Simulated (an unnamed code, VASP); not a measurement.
# SnSe in VASP and in the unnamed code

```xyz
2
Lattice="3.3531 0.0000 0.0000 0.0000 3.3531 0.0000 0.0000 0.0000 3.3531" Properties=species:S:1:pos:R:3 pbc="T T T"
Sn    0.0000    0.0000    0.0000
Se    1.6765    1.6765    1.6765
```

Alike in both runs: task single point; functional r2SCAN; k mesh 20 × 20 × 20; occupations gaussian, width 0.1 eV; no spin polarisation.

|  | VASP | unnamed code |
| --- | --- | --- |
| version | VASP 6.6.1 | unnamed code |
| potentials or method | VASP PAW PBE potentials, release 64 (Sn_d, Se) | scalar-relativistic, plane waves, PAW |
| plane-wave cutoff (eV) | 550 | 500 |
| valence electrons in the cell | 20 | 30 |

|  | VASP | unnamed code | unnamed code less VASP |
| --- | --- | --- | --- |
| gap on the k mesh at the Fermi level (eV) | none | none | - |
| pressure (GPa) | 24.9 | 24.7 | -0.20 |

VASP's potentials were made for PBE, not for r2SCAN. A gap of «none» marks a metal or a gap that the smearing closes. VASP's potentials hold 20 valence electrons a cell and the unnamed code's 30, so a difference there can come from the potentials and not from the codes.

Cost of the runs:

|  | VASP | unnamed code |
| --- | --- | --- |
| wall time | not given | 19 s |
| run on | 1 core | 1 thread |
| processor | virtual AMD Turin | Intel Xeon at 2.3 GHz |
| launch command | `mpirun -np 1 vasp_std > vasp.out` | `dft run input.yaml --threads 1 --pin off --max-ram 2867MiB --backend cpu --events-out ev --progress --plain --runs-dir out` |

Each run was timed once on a shared host, so it is rough. A run may also have computed things that aren't shown. The unnamed code was a development build. These times show the scale of the cost.
